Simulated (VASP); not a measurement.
# ErSc2Sb3 (P-6m2) in VASP: relaxation of cell and atoms with PBE

Aim: the relaxation of cell and atoms of ErSc2Sb3 with PBE.

Everything below comes from runs of VASP 6.6.1. Logs are shortened: lines on timing, memory, paths and dates and some standing lists are left out, and cuts for length are marked.

**1. The cell of the first run**

Symmetry: P-6m2, No. 187, hexagonal system. Conventional cell: a = 5.046 Å, b = 5.046 Å, c = 8.176 Å, α = 90.00°, β = 90.00°, γ = 120.00°. Er (site symmetry -6m2) has 5 Sb at 2.35 to 2.91 Å and 3 Sc at 2.91 Å within 3.1 Å. Sc (site symmetry -6m2) has 8 Sb at 3.39 to 4.09 Å within 4.5 Å. Sc (site symmetry -6m2) has 3 Er at 2.91 Å and 9 Sb at 2.91 to 3.74 Å within 3.8 Å. Within 3.1 Å of Sb (site symmetry 3m) lie 1 Er at 2.35 Å. Within 3.8 Å of Sb (site symmetry -6m2) lie 3 Sc at 2.91 Å and 3 Er at 2.91 Å and 6 Sb at 3.74 Å.

The cell was generated, and may not be a known phase.

**2. Relaxation of cell and atoms, PBE**

Input file INCAR:

```
PREC = Accurate
ENCUT = 500
EDIFF = 1E-7
ISMEAR = 0
SIGMA = 0.2
LREAL = False
LASPH = True
NELM = 200
ALGO = Normal
ISIF = 3
LWAVE = False
LCHARG = False
GGA = PE
IBRION = 2
NSW = 36
EDIFFG = -0.08
GGA_COMPAT = False
NELMIN = 4
LMAXMIX = 6
```

Input file KPOINTS:

```
regular mesh
0
Gamma
  4 4 2
```

Input file POSCAR:

```
ErSc2Sb3
1.0
    5.0463322900      0.0000000000      0.0000000000
   -2.5231661400      4.3702519600      0.0000000000
    0.0000000000      0.0000000000      8.1758713400
Er Sc Sb
1 2 3
Direct
    0.3333333300      0.6666666700      0.0000000000
    0.6666666700      0.3333333300      0.5000000000
    0.0000000000      0.0000000000      0.0000000000
    0.3333333300      0.6666666700      0.2871471500
    0.3333333300      0.6666666700      0.7128528500
    0.6666666700      0.3333333300      0.0000000000
```

Potentials or basis: VASP PAW PBE potentials, release 64 (Er_3, Sc_sv, Sb), 4f in core.

Started as:

```console
$ cat potpaw_PBE.64/Er_3/POTCAR potpaw_PBE.64/Sc_sv/POTCAR potpaw_PBE.64/Sb/POTCAR > POTCAR
$ mpirun -np 1 vasp_std > vasp.out
```

OUTCAR:

```text
PREC = Accurate
   ENCUT = 500
   EDIFF = 1E-7
   ISMEAR = 0
   LREAL = False
   LASPH = True
   NELM = 200
   ISIF = 3
   GGA = PE
   IBRION = 2
   NSW = 36
   EDIFFG = -0.08
   NELMIN = 4

 ion  position               nearest neighbor table
   1  0.333  0.667  0.000-   4 2.35   5 2.35   3 2.91   6 2.91   6 2.91   3 2.91   3 2.91   6 2.91

   2  0.667  0.333  0.500-   4 3.39   5 3.39   4 3.39   5 3.39   4 3.39   5 3.39
   3  0.000  0.000  0.000-   1 2.91   6 2.91   1 2.91   6 2.91   6 2.91   1 2.91
   4  0.333  0.667  0.287-   1 2.35   2 3.39   2 3.39   2 3.39   5 3.48   6 3.74   6 3.74   6 3.74

   5  0.333  0.667  0.713-   1 2.35   2 3.39   2 3.39   2 3.39   4 3.48   6 3.74   6 3.74   6 3.74

   6  0.667  0.333  0.000-   3 2.91   1 2.91   1 2.91   3 2.91   3 2.91   1 2.91   5 3.74   4 3.74
                             5 3.74   4 3.74   4 3.74   5 3.74

  LATTYP: Found a hexagonal cell.
 ALAT       =     5.0463322900
 C/A-ratio  =     1.6201611131

  Lattice vectors:

 A1 = (   5.0463322900,   0.0000000000,   0.0000000000)
 A2 = (  -2.5231661400,   4.3702519600,   0.0000000000)
 A3 = (   0.0000000000,   0.0000000000,   8.1758713400)

Analysis of symmetry for initial positions (statically):
=====================================================================
 Subroutine PRICEL returns:
 Original cell was already a primitive cell.

 Routine SETGRP: Setting up the symmetry group for a
 hexagonal supercell.

 Subroutine GETGRP returns: Found 12 space group operations
 (whereof 12 operations were pure point group operations)
 out of a pool of 24 trial point group operations.

The static configuration has the point symmetry D_3h.

Analysis of symmetry for dynamics (positions and initial velocities):
=====================================================================
 Subroutine PRICEL returns:
 Original cell was already a primitive cell.

 Routine SETGRP: Setting up the symmetry group for a
 hexagonal supercell.

 Subroutine GETGRP returns: Found 12 space group operations
 (whereof 12 operations were pure point group operations)
 out of a pool of 24 trial point group operations.

The dynamic configuration has the point symmetry D_3h.

 Subroutine INISYM returns: Found 12 space group operations
 (whereof 12 operations are pure point group operations),
 and found     1 'primitive' translations

----------------------------------------------------------------------------------------

                                     Primitive cell

  volume of cell :     180.3086

[... 77 lines left out ...]
   ENCUT  =  500.0 eV  36.75 Ry    6.06 a.u.   9.20  9.20 14.91*2*pi/ulx,y,z
   NELM   =    200;   NELMIN=  4; NELMDL= -5     # of ELM steps
   EDIFF  = 0.1E-06   stopping-criterion for ELM
   LREAL  =      F    real-space projection
   EDIFFG = -.8E-01   stopping-criterion for IOM
   NSW    =     36    number of steps for IOM
   IBRION =      2    ionic relax: 0-MD 1-quasi-New 2-CG
   NFREE  =      1    steps in history (QN), initial steepest desc. (CG)
   ISIF   =      3    stress and relaxation
   ISYM   =      2    0-nonsym 1-usesym 2-fastsym
   POTIM  = 0.5000    time-step for ionic-motion
   TEBEG  =    0.0;   TEEND  =   0.0 temperature during run
   PSTRESS=    0.0 pullay stress
   NELECT =      46.0000    total number of electrons
   NUPDOWN=      -1.0000    fix difference up-down
   EMIN   =  10.00;   EMAX   =-10.00  energy-range for DOS
   EFERMI =   0.00;   METHOD = LEGACY
   ISMEAR =     0;   SIGMA  =   0.20  broadening in eV -4-tet -1-fermi 0-gaus
   EFERMI_NEDOS =   21; number of points for ismear=-14 and -15
   IALGO  =     38    algorithm
   IMIX   =      4    mixing-type and parameters
     AMIX     =   0.40;   BMIX     =  1.00
     AMIX_MAG =   1.60;   BMIX_MAG =  1.00
  volume/ion in A,a.u.               =      30.05       202.80
  Fermi-wavevector in a.u.,A,eV,Ry     =   1.038298  1.962099 14.667932  1.078063
  Thomas-Fermi vector in A             =   2.172776
   LORBIT       =      0    0 simple, 1 ext, 2 COOP (PROOUT), +10 PAW based schemes
   GGA     = PE    functional components
   LHFCALC =     F    Hartree Fock is set to
   AEXX    =    0.0000 exact exchange contribution
   IVDW    =     0    specifies the selected vdW correction
   LEPSILON=     F    determine dielectric tensor
   LRPA    =     F    only Hartree local field effects (RPA)
 conjugate gradient relaxation of ions
 non-spin polarized calculation
 Gauss-broadening in eV      SIGMA  =   0.20
  energy-cutoff  :      500.00
  volume of cell :      180.31
 maximum number of plane-waves:      4596
 NGX is ok and might be reduce to    40

--------------------------------------- Ionic step        1  -------------------------------------------

 number of electron      45.9999999 magnetization

 Free energy of the ion-electron system (eV)
  ---------------------------------------------------
  ext. energy  EPLUGINS =         0.00000000
  ---------------------------------------------------
  free energy    TOTEN  =       -25.73860204 eV

  energy without entropy =      -25.66244885  energy(sigma->0) =      -25.70052545

 E-fermi :   4.9739     XC(G=0):  -9.1862

 val. band max:        4.7920503901   @ k =   0.2500   0.2500   0.5000
 cond. band min:       5.0048153876   @ k =   0.2500   0.2500   0.0000
 fundamental gap:      0.2127649976
 Fermi energy:         4.9739020849

 k-point     1 :       0.0000    0.0000    0.0000
  band No.  band energies     occupation
      1     -46.3967      2.00000
      2     -45.0936      2.00000
      3     -24.9976      2.00000
      4     -24.9614      2.00000
      5     -24.9614      2.00000
      6     -23.8984      2.00000
[... 342 lines left out ...]
  FREE ENERGIE OF THE ION-ELECTRON SYSTEM (eV)
  ---------------------------------------------------
  free  energy   TOTEN  =       -29.1928641800 eV

  energy  without entropy=      -29.1344079465  energy(sigma->0) =      -29.16363606

[... ionic steps 4 to 7 ...]

--------------------------------------- Ionic step        8  -------------------------------------------

 number of electron      45.9999997 magnetization

------------------------ aborting loop because EDIFF is reached ----------------------------------------
[... 75 lines left out ...]
--------------------------------------- Ionic step       10  -------------------------------------------

 number of electron      45.9999993 magnetization

 Free energy of the ion-electron system (eV)
  ---------------------------------------------------
  ext. energy  EPLUGINS =         0.00000000
  ---------------------------------------------------
  free energy    TOTEN  =       -29.45018796 eV

  energy without entropy =      -29.33669726  energy(sigma->0) =      -29.39344261

 E-fermi :   4.1744     XC(G=0):  -8.7675

 val. band max:        4.1681325779   @ k =   0.2500   0.2500   0.0000
 cond. band min:       4.2372357691   @ k =   0.5000   0.0000   0.5000
 fundamental gap:      0.0691031912
 Fermi energy:         4.1743961967

 k-point     1 :       0.0000    0.0000    0.0000
  band No.  band energies     occupation
      1     -46.9434      2.00000
      2     -46.0299      2.00000
      3     -25.5431      2.00000
      4     -25.5431      2.00000
      5     -25.4961      2.00000
      6     -24.8452      2.00000
[... 262 lines left out ...]
  FREE ENERGIE OF THE ION-ELECTRON SYSTEM (eV)
  ---------------------------------------------------
  free  energy   TOTEN  =       -29.4501879554 eV

  energy  without entropy=      -29.3366972568  energy(sigma->0) =      -29.39344261

 reached required accuracy - stopping structural energy minimisation
```

OSZICAR:

```text
N       E                     dE             d eps       ncg     rms          rms(c)
DAV:   1     0.475230250084E+03    0.47523E+03   -0.19233E+04   652   0.152E+03
DAV:   2     0.643426587556E+01   -0.46880E+03   -0.46396E+03   707   0.657E+02
DAV:   3    -0.295828133427E+02   -0.36017E+02   -0.34535E+02   760   0.156E+02
[... 196 lines left out ...]
DAV:  10    -0.294501873712E+02   -0.17720E-05   -0.13507E-05   570   0.177E-02    0.994E-03
DAV:  11    -0.294501872829E+02    0.88317E-07   -0.12233E-05   680   0.192E-02    0.118E-03
DAV:  12    -0.294501876586E+02   -0.37570E-06   -0.18123E-06   488   0.565E-03    0.756E-04
DAV:  13    -0.294501878703E+02   -0.21168E-06   -0.11005E-06   392   0.390E-03    0.809E-04
DAV:  14    -0.294501879554E+02   -0.85163E-07   -0.62201E-07   352   0.380E-03
  10 F= -.29450188E+02 E0= -.29393443E+02  d E =-.294125E-01
```

It took 18 min on 1 thread of Intel Xeon Platinum 8259CL at 2.50GHz (Skylake/Cascade Lake), shared host; peak memory 0.34 GiB.

Results:

| Quantity | Value |
| --- | --- |
| Free energy | -29.4502 eV |
| Relaxed volume | 33.40 Å³/atom |
| Relaxed cell | a = 5.116 Å, b = 5.116 Å, c = 8.841 Å, α = 90.00°, β = 90.00°, γ = 120.00° |
| Space group after relaxing (to 0.1 Å) | P-6m2 (No. 187) |
| Energy gained by relaxing | 618.6 meV/atom |
| Ionic steps | 10 |
| Pressure after relaxing | -0.1 GPa |
| Largest force after relaxing | 0.011 eV/Å |
| Band gap on the k mesh | zero (bands 23 and 24 overlap by 0.39 eV) |

Forces on the atoms (eV/Å):
```
Er   0.000  0.000  0.000
Sc   0.000  0.000  0.000
Sc   0.000  0.000  0.000
Sb   0.000  0.000  0.011
Sb   0.000  0.000 -0.011
Sb   0.000  0.000  0.000
```

Step by step:
```
step  energy change (eV)  largest force (eV/Å)  pressure (GPa)  volume (Å³)
   1              0.0000                8.7638           11.06       180.31
   2             -2.4640                0.5000           -3.24       235.40
   3             -3.4543                0.7012           -1.31       208.03
   4             -3.4653                0.7937           -1.10       206.81
   5             -3.4699                0.9688           -0.72       204.81
   6             -3.4705                0.9221           -0.82       205.30
   7             -3.5924                0.7924           -0.24       201.49
   8             -3.6766                0.2121            1.41       193.64
   9             -3.6822                0.3977            0.98       195.39
  10             -3.7116                0.0115           -0.09       200.41
```

Final structure:
```
CELL_PARAMETERS angstrom
5.11612 0.00000 0.00000
-2.55806 4.43069 0.00000
0.00000 0.00000 8.84113
ATOMIC_POSITIONS crystal
Er 0.33333 0.66667 0.00000
Sc 0.66667 0.33333 0.50000
Sc 0.00000 0.00000 0.00000
Sb 0.33333 0.66667 0.33450
Sb 0.33333 0.66667 0.66550
Sb 0.66667 0.33333 0.00000
```

Levels at points of the mesh, in eV from the Fermi level:
```csv
k point,band 20,band 21,band 22,band 23,band 24,band 25,band 26,band 27
"(0.00, 0.00, 0.00)",-1.68,-0.89,-0.89,0.31,0.31,0.39,0.85,0.86
"(0.50, 0.00, 0.00)",-1.71,-1.52,-0.79,-0.49,0.28,0.36,0.39,0.55
"(0.00, 0.00, 0.50)",-0.68,-0.50,-0.50,-0.33,0.30,0.30,0.77,0.77
"(0.50, 0.00, 0.50)",-1.73,-1.43,-0.95,-0.73,-0.08,0.06,0.44,0.64
```

Caveat: the k points lie up to 0.36 Å⁻¹ apart in the final cell; spin-orbit coupling is left out, which moves the levels of the heavy elements; the 4f electrons are frozen in the core, so they carry no moment and show no levels. Spin polarisation is off, so any magnetic state and its effect on volume and gap are missing.

The gap in the log of VASP goes by the Fermi energy; the results here count the filled bands.